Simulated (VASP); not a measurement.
A run of VASP 6.6.1 is set up as follows.

The input INCAR:

```
PREC = Accurate
ENCUT = 600
EDIFF = 1E-6
ISMEAR = 0
SIGMA = 0.2
LREAL = F
LASPH = T
NELM = 60
ALGO = Normal
ISIF = 3
LWAVE = F
LCHARG = F
GGA = PE
IBRION = 2
NSW = 36
EDIFFG = -0.08
```

The input KPOINTS:

```
regular mesh
0
Gamma
  5 5 2
```

File POSCAR:

```
TiTl2Te3
1.0
    4.1000000000      0.0000000000      0.0000000000
   -2.0500000000      3.5507041600      0.0000000000
    0.0000000000      0.0000000000     11.9500000000
Ti Tl Te
1 2 3
Direct
    0.0000000000      0.0000000000      0.0000000000
    0.3333333300      0.6666666700      0.6650000000
    0.6666666700      0.3333333300      0.3350000000
    0.3333333300      0.6666666700      0.1350000000
    0.6666666700      0.3333333300      0.8650000000
    0.0000000000      0.0000000000      0.5000000000
```

Potentials or basis: VASP PAW PBE potentials, release 64 (Ti_sv, Tl_d, Te).

Command:

```console
$ cat potpaw_PBE.64/Ti_sv/POTCAR potpaw_PBE.64/Tl_d/POTCAR potpaw_PBE.64/Te/POTCAR > POTCAR
$ mpirun -np 1 vasp_std > vasp.out
```

**Question.** What does it give for the relaxed volume?

**Answer.** 32.02 Å³/atom.

**Question.** Estimate the band gap on the k mesh.

**Answer.** Zero (bands 28 and 29 overlap by 0.11 eV).

**Question.** Estimate the space group after relaxing (to 0.1 Å).

**Answer.** P-3m1 (No. 164).

Stress tensor (GPa, compression positive):
```
-0.38  0.00  0.00
 0.00 -0.38  0.00
 0.00  0.00  0.23
```

Caveat: spin-orbit coupling is left out, which moves the levels of the heavy elements.

The PBE cell relaxation behind this (6 atoms in its input) needed 18 min of wall time on one MPI rank of virtual AMD Turin. The host was shared with other jobs, which can slow a run.
